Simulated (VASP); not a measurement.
# Cu27O in VASP: notebook, part 2 of 2

VASP 6.6.1. Earlier steps stand in the parts before.

### 3 Single point, PBE+D3(BJ)

The input, INCAR:

```
SYSTEM = Cu27O
PREC     = Accurate       ! precision mode
ENCUT    = 520            ! plane-wave cutoff, eV
EDIFF    = 1E-7           ! SCF threshold, eV
ISMEAR   = 1              ! smearing method
SIGMA    = 0.1            ! smearing width, eV
LREAL    = Auto         
LASPH    = .True.         ! aspherical terms in the spheres
NELM     = 80             ! most SCF steps
ALGO     = Normal         ! electronic algorithm
ISIF     = 2              ! what is computed and relaxed
LWAVE    = .False.        ! write WAVECAR
LCHARG   = .False.        ! write CHGCAR
GGA      = PE             ! functional
IVDW     = 12             ! dispersion correction
NBANDS   = 172            ! bands
LUSENCCL = .False.
```

The input, KPOINTS:

```
regular mesh
0
Gamma
  6 6 1
  0 0 0
```

The input, POSCAR:

```
Cu27O
1.0
    7.6579660000      0.0000000000      0.0000000000
    3.8289830000      6.6319930000      0.0000000000
    0.0000000000      0.0000000000     20.6684690000
Cu O
27 1
Direct
    0.1111110000      0.1111110000      0.1209570000
    0.4444440000      0.1111110000      0.1209570000
    0.7777780000      0.1111110000      0.1209570000
    0.1111110000      0.4444440000      0.1209570000
    0.4444440000      0.4444440000      0.1209570000
    0.7777780000      0.4444440000      0.1209570000
    0.1111110000      0.7777780000      0.1209570000
    0.4444440000      0.7777780000      0.1209570000
    0.7777780000      0.7777780000      0.1209570000
   -0.1111110000      0.2222220000      0.2217980000
    0.2222220000      0.2222220000      0.2217980000
    0.5555560000      0.2222220000      0.2217980000
   -0.1111110000      0.5555560000      0.2217980000
    0.2222220000      0.5555560000      0.2217980000
    0.5555560000      0.5555560000      0.2217980000
   -0.1111110000      0.8888890000      0.2217980000
    0.2222220000      0.8888890000      0.2217980000
    0.5555560000      0.8888890000      0.2217980000
    0.0052527900      0.0055295100      0.3234757700
    0.3555865300     -0.0206723600      0.3218606200
    0.6747606800      0.0002947700      0.3199467600
   -0.0208523500      0.3557702900      0.3218268500
    0.3278616900      0.3282185200      0.3243783400
    0.6592063100      0.3339719000      0.3199749600
    0.0001058100      0.6749407900      0.3199588800
    0.3338053200      0.6593583900      0.3199616600
    0.6666748300      0.6667848700      0.3181436600
    0.1693035900      0.1693594100      0.3766333500
```

Potentials or basis: VASP PAW PBE potentials, release 64 (Cu, O).

Run with:

```console
> cat potpaw_PBE.64/Cu/POTCAR potpaw_PBE.64/O/POTCAR > POTCAR
> mpirun -np 1 vasp_std > vasp.out
```

OUTCAR:

```text
SYSTEM = Cu27O
   PREC = Accurate
   ENCUT = 520
   EDIFF = 1E-7
   ISMEAR = 1
   LREAL = Auto
   LASPH = .True.
   NELM = 80
   ISIF = 2
   GGA = PE
   IVDW = 12
 IVDW          = 12

 ion  position               nearest neighbor table
   1  0.111  0.111  0.121-  17 2.55  11 2.55  10 2.55   4 2.55   8 2.55   6 2.55   7 2.55   2 2.55
                             3 2.55
   2  0.444  0.111  0.121-  18 2.55  11 2.55   4 2.55   5 2.55   8 2.55   1 2.55  12 2.55   9 2.55
                             3 2.55
   3  0.778  0.111  0.121-  16 2.55  12 2.55  10 2.55   6 2.55   9 2.55   7 2.55   1 2.55   5 2.55
                             2 2.55
   4  0.111  0.444  0.121-  11 2.55  13 2.55   1 2.55   2 2.55   5 2.55   6 2.55  14 2.55   9 2.55
                             7 2.55
   5  0.444  0.444  0.121-  12 2.55  14 2.55   2 2.55   4 2.55   7 2.55   3 2.55  15 2.55   8 2.55
                             6 2.55
   6  0.778  0.444  0.121-  10 2.55  15 2.55   3 2.55   1 2.55   4 2.55  13 2.55   9 2.55   8 2.55
                             5 2.55
   7  0.111  0.778  0.121-  14 2.55  16 2.55  17 2.55   3 2.55   1 2.55   8 2.55   9 2.55   5 2.55
                             4 2.55
   8  0.444  0.778  0.121-  15 2.55  17 2.55   1 2.55   2 2.55   7 2.55  18 2.55   5 2.55   6 2.55
                             9 2.55
[... 284 lines left out ...]
      4      -6.9891      2.00000
      5      -6.8110      2.00000
      6      -6.8104      2.00000
[... 3309 lines left out ...]
    162       0.9936      0.00000
    163       1.1037      0.00000
 [bands above 163 left out]

------------------------ aborting loop because EDIFF is reached ----------------------------------------

 Edisp (eV)  -10.53350

 E8    (eV) :    -4.7238

  FORCE on cell =-STRESS in cart. coord.  units (eV):
  Direction    XX          YY          ZZ          XY          YZ          ZX
  --------------------------------------------------------------------------------------
  -------------------------------------------------------------------------------------
  Total     -14.20842   -11.48515    -2.20314    -2.34800    -0.04010    -0.06972
  in kB     -21.68656   -17.52998    -3.36270    -3.58380    -0.06121    -0.10642
  external pressure =      -14.19 kB  Pullay stress =        0.00 kB

 VOLUME and BASIS-vectors are now :
 -----------------------------------------------------------------------------
  energy-cutoff  :      520.00
  volume of cell :     1049.70
      direct lattice vectors                 reciprocal lattice vectors
     7.657966000  0.000000000  0.000000000     0.130582977 -0.075392118  0.000000000
     3.828983000  6.631993000  0.000000000     0.000000000  0.150784236  0.000000000
     0.000000000  0.000000000 20.668469000     0.000000000  0.000000000  0.048382877

 POSITION                                       TOTAL-FORCE (eV/Angst)
 -----------------------------------------------------------------------------------
      1.27633      0.73689      2.50000        -0.043260     -0.025053      0.110708
      3.82898      0.73689      2.50000         0.016658     -0.009739      0.141543
      6.38164      0.73689      2.50000         0.009635      0.022995      0.145608
      2.55265      2.94755      2.50000        -0.000084      0.019203      0.141522
      5.10531      2.94755      2.50000        -0.001799     -0.001096      0.137150
      7.65797      2.94755      2.50000         0.024578     -0.015997      0.111743
[... 20 lines left out ...]
      7.65848      4.42211      6.57554        -0.001515      0.001769      0.033630
      1.94500      1.12319      7.78443        -0.011562      0.006005      0.216226
 -----------------------------------------------------------------------------------
    total drift:                                0.000334      0.000795     -0.018515

  FREE ENERGIE OF THE ION-ELECTRON SYSTEM (eV)
  ---------------------------------------------------
  free  energy   TOTEN  =      -109.0756384556 eV

  energy  without entropy=     -109.0652796848  energy(sigma->0) =     -109.07218553
```

OSZICAR:

```text
N       E                     dE             d eps       ncg     rms          rms(c)
DAV:   1     0.287140836640E+04    0.28714E+04   -0.12725E+05  6880   0.207E+03
DAV:   2     0.291791421505E+03   -0.25796E+04   -0.25127E+04  6888   0.467E+02
DAV:   3    -0.751677528125E+02   -0.36696E+03   -0.34615E+03  7700   0.225E+02
[... 31 lines left out ...]
DAV:  35    -0.985421333064E+02   -0.18089E-05   -0.78525E-08  4352   0.189E-03    0.303E-04
DAV:  36    -0.985421339454E+02   -0.63903E-06   -0.33488E-08  4136   0.138E-03    0.150E-04
DAV:  37    -0.985421343987E+02   -0.45320E-06   -0.27714E-08  4120   0.962E-04    0.146E-04
DAV:  38    -0.985421345613E+02   -0.16269E-06   -0.14249E-08  4056   0.912E-04    0.824E-05
DAV:  39    -0.985421346097E+02   -0.48371E-07   -0.61895E-09  3884   0.431E-04
   1 F= -.10907564E+03 E0= -.10907219E+03  d E =-.103588E-01
```

stdout:

```text
Offloading initialized ...    1 GPUs detected
 POSCAR found type information on POSCAR CuO
 POSCAR found :  2 types and      28 ions
 scaLAPACK will be used selectively (only on CPU)
 LDA part: xc-table for (Slater+PW92), standard interpolation
 POSCAR, INCAR and KPOINTS ok, starting setup
 FFT: planning ... GRIDC
 FFT: planning ... GRID_SOFT
 FFT: planning ... GRID
 WAVECAR not read
 entering main loop
```

Run time: 27 min. Hardware: 1 × NVIDIA H100 80GB with 1 thread of AMD EPYC 7R13 (Zen 3), shared host; peak memory 3.2 GiB.

Results:

- Free energy: -109.0756 eV
- Largest force: 0.304 eV/Å
- Band gap on the k mesh: zero (an odd number of electrons rules out a gap without spin polarisation)
- Dispersion energy per atom: -0.376 eV

Forces in eV/Å, atoms in the order of the input:
```
Cu  -0.043 -0.025  0.111
Cu   0.017 -0.010  0.142
Cu   0.010  0.023  0.146
Cu   0.000  0.019  0.142
Cu  -0.002 -0.001  0.137
Cu   0.025 -0.016  0.112
Cu   0.025 -0.003  0.146
Cu  -0.002  0.029  0.112
Cu  -0.024 -0.014  0.164
Cu   0.027  0.001 -0.112
Cu   0.005  0.003 -0.116
Cu  -0.169  0.009 -0.072
Cu   0.066 -0.074 -0.287
Cu  -0.078 -0.149 -0.072
Cu  -0.014 -0.008 -0.246
Cu   0.197  0.114 -0.114
Cu   0.014  0.025 -0.111
Cu  -0.033  0.096 -0.285
Cu   0.022  0.010  0.045
Cu   0.035 -0.067 -0.093
Cu   0.003 -0.026  0.007
Cu  -0.035  0.053 -0.081
Cu  -0.029 -0.021  0.036
Cu  -0.004  0.022  0.016
Cu  -0.021  0.016  0.006
Cu   0.018 -0.013  0.017
Cu  -0.002  0.002  0.034
O   -0.012  0.006  0.216
```

Levels at points of the mesh, in eV from the Fermi level:
```tsv
k point	band 147	band 148	band 149	band 150	band 151	band 152	band 153	band 154	band 155	band 156
(0.00, 0.00, 0.00)	-1.42	-1.32	-1.26	-1.25	-1.22	-0.63	-0.36	0.03	0.40	1.37
(0.50, 0.00, 0.00)	-0.84	-0.31	-0.30	-0.07	0.01	0.06	0.11	0.29	0.93	0.96
(0.50, 0.50, 0.00)	-0.61	-0.42	-0.26	-0.07	-0.04	-0.03	0.24	0.30	0.93	1.04
(0.00, 0.50, 0.00)	-0.84	-0.31	-0.30	-0.07	0.01	0.06	0.11	0.29	0.93	0.96
```

Caveat: there is no dipole correction, which matters where the two faces differ.
